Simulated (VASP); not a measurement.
A run of VASP 6.6.1 is set up as follows.

File INCAR:

```
  PREC = Accurate
  ENCUT = 400
  EDIFF = 1E-6
  ISMEAR = 0
  SIGMA = 0.04
  LREAL = False
  LASPH = True
  NELM = 120
  ALGO = Normal
  ISIF = 2
  LWAVE = False
  LCHARG = True
  LDIPOL = True
  IDIPOL = 3
  DIPOL = 0.5 0.5 0.626
  GGA = PS
  LELF = True
  LVHAR = True
  LVACPOTAV = True
  NBANDS = 20
  GGA_COMPAT = False
  NELMDL = -8
```

The input KPOINTS:

```
Automatic mesh
0
Gamma
  12 12 1
```

File POSCAR:

```
MoSeS
1.0
    3.2045863062      0.0000000000      0.0000000000
   -1.6022931531      2.7752531498      0.0000000000
    0.0000000000      0.0000000000     24.5200000000
S Mo Se
1 1 1
Direct
    0.3333333333      0.6666666667      0.5612939761
    0.6666666667      0.3333333333      0.6238563863
    0.3333333333      0.6666666667      0.6932305811
```

Potentials or basis: VASP PAW PBE potentials, release 64 (S, Mo_sv, Se).

The run is started by

```bash
$ cat potpaw_PBE.64/S/POTCAR potpaw_PBE.64/Mo_sv/POTCAR potpaw_PBE.64/Se/POTCAR > POTCAR
$ mpirun -np 1 vasp_std > vasp.out
```

(1) What does it give for the band gap on the k mesh?

(2) Predict the largest force.

Results:

(1) 1.71 eV.

(2) 0.168 eV/Å.

Caveat: the PAW data sets were made with another functional, which shifts forces and pressure a little.

Time and hardware: the PBEsol single point behind this (3 atoms in its input) needed 46 s (wall time) on one MPI rank of Intel Xeon 6975P-C (Granite Rapids). The host was shared, so the time is rough.
